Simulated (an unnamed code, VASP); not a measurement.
**Two plane-wave programs on Sn3S7**

```xyz
20
Lattice="6.3243 0.0000 0.0000 -3.1621 6.3280 0.0000 0.0000 0.0000 26.3858" Properties=species:S:1:pos:R:3 pbc="T T T"
S     1.8232   -0.6621    7.3971
S    -2.1743    4.1483    8.4715
S     5.4821    0.9866    9.1694
S     0.9914    3.9449   10.1005
S     2.1049    0.4327   11.0684
S     4.2024    3.3620   11.8808
S     2.1111    6.1614   12.7184
S     1.0511    2.8078   13.6674
S    -1.0402    5.6072   14.5050
S     4.2194    2.2085   15.3174
S     2.1707    5.0242   16.2854
S     0.8422    1.6544   17.2161
S    -0.9877    4.8203   17.9147
S     4.5010    3.3025   18.9887
Sn    0.2961    6.1013    9.1144
Sn    3.1935    5.3402   10.4941
Sn   -0.0057    4.7256   12.3628
Sn    3.1678    4.2436   14.0230
Sn   -0.0315    3.6290   15.8917
Sn    2.8659    2.8677   17.2713
```

Alike in both runs: functional PBEsol; k mesh 5 × 4 × 1; occupations gaussian, width 0.05 eV; no spin polarisation.

The unnamed code relaxed the structure, and its values are those at the end. VASP's run is a single point on that final structure, the one shown.

|  | VASP | unnamed code |
| --- | --- | --- |
| version | VASP 6.6.1 | unnamed code |
| potentials or method | VASP PAW PBE potentials, release 64 (S, Sn_d) | scalar-relativistic, plane waves, PAW |
| plane-wave cutoff (eV) | 400 | 420 |
| valence electrons in the cell | 168 | 168 |

```tsv
	VASP	unnamed code	unnamed code less VASP
gap on the k mesh at the Fermi level (eV)	1.27	1.26	-0.007
least direct gap on the mesh (eV)	1.44	1.42	-0.021
rms of the force components (eV/Å)	0.027	0.003	-0.0239
```

VASP's potentials were made for PBE, not for PBEsol. The functional is the same, so the differences come from potentials, cutoffs and numerics. The unnamed code's warnings: xc potential rough in thin density.

Run times:

|  | unnamed code | VASP |
| --- | --- | --- |
| wall time | 28 min | not given |
| run on | 2 threads | 1 core |
| processor | Arm Neoverse V2 | Intel Xeon Platinum 8488C (Sapphire Rapids) |
| launch command | `dft run input.yaml --threads 2 --pin off --max-ram 5120MiB --backend cpu --events-out ev --progress --plain --runs-dir out` | `mpirun -np 1 vasp_std > vasp.out` |

Each time is that of a single run on a shared host, so it is rough. The unnamed code's time covers its whole relaxation, of 17 steps. The unnamed code was a development build. These times show the scale of the cost.
